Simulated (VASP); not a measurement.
# Ge (I4/mmm) in VASP: a series of runs

The runs below take Ge through vibrations by perturbation theory, elastic constants, electric field gradients, with PBE, PBEsol.

Everything below comes from runs of VASP 6.6.1. Logs are shortened: lines on timing, memory, paths and dates and some standing lists are left out, and cuts for length are marked.

## 1. The cell of the first run

Symmetry: I4/mmm, No. 139, tetragonal system. Conventional cell: a = 3.217 Å, b = 3.217 Å, c = 3.746 Å, α = 90.00°, β = 90.00°, γ = 90.00°. Within 3.9 Å of Ge (site symmetry 4/mmm) lie 14 Ge at 2.95 to 3.75 Å.

## 2. Vibrations by perturbation theory, PBE

File INCAR:

```
  ALGO = Normal
  EDIFF = 1E-8
  ENCUT = 520
  GGA = PE
  IBRION = 8
  ISIF = 2
  ISMEAR = -1
  LASPH = T
  LCHARG = F
  LREAL = F
  LWAVE = F
  NBANDS = 13
  NELM = 100
  NSW = 1
  PREC = Accurate
  SIGMA = 0.05
```

File KPOINTS:

```
k-points
0
Gamma
  9 9 9
```

File POSCAR:

```
Ge
1.0
   -1.6084200000      1.6084200000      1.8731800000
    1.6084200000     -1.6084200000      1.8731800000
    1.6084200000      1.6084200000     -1.8731800000
Ge
1
Direct
    0.5000000000      0.5000000000      0.0000000000
```

Potentials or basis: VASP PAW PBE potentials, release 64 (Ge_d).

On the command line:

```console
> cat potpaw_PBE.64/Ge_d/POTCAR > POTCAR
> mpirun -np 1 vasp_std > vasp.out
```

OUTCAR:

```text
EDIFF = 1E-8
   ENCUT = 520
   GGA = PE
   IBRION = 8
   ISIF = 2
   ISMEAR = -1
   LASPH = T
   LREAL = F
   NELM = 100
   NSW = 1
   PREC = Accurate

 ion  position               nearest neighbor table
   1  0.500  0.500  0.000-

  LATTYP: Found a body centered tetragonal cell.
 ALAT       =     3.2168400000
 C/A-ratio  =     1.1646087465

  Lattice vectors:

 A1 = (  -1.6084200000,   1.6084200000,   1.8731800000)
 A2 = (   1.6084200000,  -1.6084200000,   1.8731800000)
 A3 = (   1.6084200000,   1.6084200000,  -1.8731800000)

Analysis of symmetry for initial positions (statically):
=====================================================================
 Subroutine PRICEL returns:
 Original cell was already a primitive cell.

 Routine SETGRP: Setting up the symmetry group for a
 body centered tetragonal supercell.

 Subroutine GETGRP returns: Found 16 space group operations
 (whereof 16 operations were pure point group operations)
 out of a pool of 16 trial point group operations.

The static configuration has the point symmetry D_4h.

Analysis of symmetry for dynamics (positions and initial velocities):
=====================================================================
 Subroutine PRICEL returns:
 Original cell was already a primitive cell.

 Routine SETGRP: Setting up the symmetry group for a
 body centered tetragonal supercell.

 Subroutine GETGRP returns: Found 16 space group operations
 (whereof 16 operations were pure point group operations)
 out of a pool of 16 trial point group operations.

The dynamic configuration has the point symmetry D_4h.

 Subroutine INISYM returns: Found 16 space group operations
 (whereof 16 operations are pure point group operations),
 and found     1 'primitive' translations

----------------------------------------------------------------------------------------

                                     Primitive cell

  volume of cell :      19.3838

  direct lattice vectors                    reciprocal lattice vectors
    -1.608420000  1.608420000  1.873180000     0.000000000  0.310864078  0.266925763
     1.608420000 -1.608420000  1.873180000     0.310864078  0.000000000  0.266925763
     1.608420000  1.608420000 -1.873180000     0.310864078  0.310864078  0.000000000

  length of vectors
     2.946664743  2.946664743  2.946664743     0.409738743  0.409738743  0.439628195

  position of ions in fractional coordinates (direct lattice)
     0.500000000  0.500000000  0.000000000

  ion indices of the primitive-cell ions
   primitive index   ion index
                 1           1

----------------------------------------------------------------------------------------

 KPOINTS: k-points

Automatic generation of k-mesh.
 Grid dimensions read from file:
 generate k-points for:    9    9    9

 Generating k-lattice:

  Cartesian coordinates                     Fractional coordinates (reciprocal lattice)
     0.000000000  0.034540453  0.029658418     0.111111111  0.000000000  0.000000000
     0.034540453  0.000000000  0.029658418     0.000000000  0.111111111  0.000000000
     0.034540453  0.034540453  0.000000000     0.000000000  0.000000000  0.111111111

  Length of vectors
     0.045526527  0.045526527  0.048847577

  Shift w.r.t. Gamma in fractional coordinates (k-lattice)
     0.000000000  0.000000000  0.000000000

 Subroutine IBZKPT returns following result:
 ===========================================

 Found     75 irreducible k-points:

 Following reciprocal coordinates:
            Coordinates               Weight
  0.000000  0.000000  0.000000      1.000000
  0.111111  0.000000 -0.000000      8.000000
  0.222222  0.000000 -0.000000      8.000000
  0.333333  0.000000 -0.000000      8.000000
[... 69 lines left out ...]
   LRPA    =     F    only Hartree local field effects (RPA)
 non-spin polarized calculation
  energy-cutoff  :      520.00
  volume of cell :       19.38
 maximum number of plane-waves:       532
 NGX is ok and might be reduce to    24

--------------------------------------- Ionic step        1  -------------------------------------------

 number of electron      13.9999999 magnetization

 Free energy of the ion-electron system (eV)
  ---------------------------------------------------
  ext. energy  EPLUGINS =         0.00000000
  ---------------------------------------------------
  free energy    TOTEN  =        -4.17932366 eV

  energy without entropy =       -4.17284198  energy(sigma->0) =       -4.17608282

 E-fermi :   6.5348     XC(G=0): -11.1657

 val. band max:        6.4992447710   @ k =  -0.3333  -0.4444   0.2222
 cond. band min:       6.6294993571   @ k =  -0.3333   0.3333   0.2222
 fundamental gap:      0.1302545861
 Fermi energy:         6.5347726909

 k-point     1 :       0.0000    0.0000    0.0000
  band No.  band energies     occupation
      1     -18.2492      2.00000
      2     -18.2492      2.00000
      3     -18.2300      2.00000
      4     -18.1967      2.00000
      5     -18.1602      2.00000
      6      -6.4430      2.00000
      7      15.1022      0.00000
      8      15.4024      0.00000
      9      15.4024      0.00000
     10      20.4229      0.00000
     11      20.4229      0.00000
     12      21.8042      0.00000
     13      22.0363      0.00000
[... 354 lines left out ...]
  band No.  band energies     occupation
      1     -18.2795      2.00000
      2     -18.2464      2.00000
      3     -18.1690      2.00000
      4     -18.1569      2.00000
      5     -18.1229      2.00000
      6       0.0050      2.00000
      7       1.9656      2.00000
      8       8.0764      0.00000
      9      10.6401      0.00000
     10      14.6765      0.00000
     11      16.9834      0.00000
     12      27.3885      0.00000
     13      28.2064      0.00000

 [... further k-points ...]

------------------------ aborting loop because EDIFF is reached ----------------------------------------

  FORCE on cell =-STRESS in cart. coord.  units (eV):
  Direction    XX          YY          ZZ          XY          YZ          ZX
  --------------------------------------------------------------------------------------
  -------------------------------------------------------------------------------------
  Total        0.0896873      0.0896873     -0.2740894      0.0000000     -0.0000000      0.0000000
  in kB        7.4131542      7.4131542    -22.6550158      0.0000000     -0.0000000      0.0000000
  external PRESSURE =      -2.6095692 kB  Pullay stress =       0.0000000 kB

 VOLUME and BASIS-vectors are now :
 -----------------------------------------------------------------------------
  energy-cutoff  :      520.00
  volume of cell :       19.38
      direct lattice vectors                 reciprocal lattice vectors
    -1.608420000  1.608420000  1.873180000     0.000000000  0.310864078  0.266925763
     1.608420000 -1.608420000  1.873180000     0.310864078  0.000000000  0.266925763
     1.608420000  1.608420000 -1.873180000     0.310864078  0.310864078  0.000000000

 POSITION                                       TOTAL-FORCE (eV/Angst)
 -----------------------------------------------------------------------------------
      0.00000      0.00000      1.87318         0.000000      0.000000      0.000000
 -----------------------------------------------------------------------------------
    total drift:                               -0.000000      0.000000      0.000000

  FREE ENERGIE OF THE ION-ELECTRON SYSTEM (eV)
  ---------------------------------------------------
  free  energy   TOTEN  =        -4.1793236621 eV

  energy  without entropy=       -4.1728419765  energy(sigma->0) =       -4.17608282

[... ionic steps 2 to 3 ...]

--------------------------------------- Ionic step        4  -------------------------------------------

------------------------ aborting loop because EDIFF is reached ----------------------------------------

[... ionic steps 5 to 5 ...]

--------------------------------------- Ionic step        6  -------------------------------------------

 Free energy of the ion-electron system (eV)
  ---------------------------------------------------
  ---------------------------------------------------
  free energy    TOTEN  =        -0.18343965 eV

  energy without entropy =       -0.18343965

------------------------ aborting loop because EDIFF is reached ----------------------------------------

 INTERNAL STRAIN TENSOR  FOR ION    1  DIRECTION 3   (eV/Angst):
 -----------------------------------------------------------------------------
     0.00163  0.00000  0.00000
     0.00000  0.00163 -0.00000
     0.00000  0.00000  0.00797

 INTERNAL STRAIN TENSOR FOR ION    1 for displacements in x,y,z  (eV/Angst):
          X           Y           Z          XY          YZ          ZX
  --------------------------------------------------------------------------------
  x     0.00000     0.00000     0.00000     0.00000     0.00000     0.00000
  y     0.00000     0.00000     0.00000     0.00000     0.00000     0.00000
  z     0.00000     0.00000     0.00000     0.00000     0.00000     0.00000

 SECOND DERIVATIVES (NOT SYMMETRIZED)
 ------------------------------------
               1X          1Y          1Z
  1X     0.013500    0.000000    0.000000
  1Y     0.000000    0.013500    0.000000
  1Z     0.000000    0.000000    0.011992

 Eigenvectors and eigenvalues of the dynamical matrix
 ----------------------------------------------------

   1 f/i=    0.200908 THz     1.262344 2PiTHz    6.701579 cm-1     0.830890 meV
             X         Y         Z           dx          dy          dz
      0.000000  0.000000  1.873180     0.000000    0.000000    1.000000

   2 f/i=    0.213169 THz     1.339380 2PiTHz    7.110552 cm-1     0.881596 meV
             X         Y         Z           dx          dy          dz
      0.000000  0.000000  1.873180     0.000000    1.000000    0.000000

   3 f/i=    0.213169 THz     1.339380 2PiTHz    7.110552 cm-1     0.881596 meV
             X         Y         Z           dx          dy          dz
      0.000000  0.000000  1.873180     1.000000    0.000000    0.000000

--------------------------------------------------------------------------------------------------------

 ELASTIC MODULI CONTR FROM IONIC RELAXATION (kBar)
 Direction    XX          YY          ZZ          XY          YZ          ZX
 --------------------------------------------------------------------------------
 XX           0.0000      0.0000      0.0000      0.0000      0.0000      0.0000
 YY           0.0000      0.0000      0.0000      0.0000      0.0000      0.0000
 ZZ           0.0000      0.0000      0.0000      0.0000      0.0000      0.0000
 XY           0.0000      0.0000      0.0000      0.0000      0.0000      0.0000
 YZ           0.0000      0.0000      0.0000      0.0000      0.0000      0.0000
 ZX           0.0000      0.0000      0.0000      0.0000      0.0000      0.0000
 --------------------------------------------------------------------------------
```

Wall time 75 s (1 thread of AMD EPYC 7R13 (Zen 3), shared host); peak memory 0.16 GiB.

(Continued in part 2 of 3.)
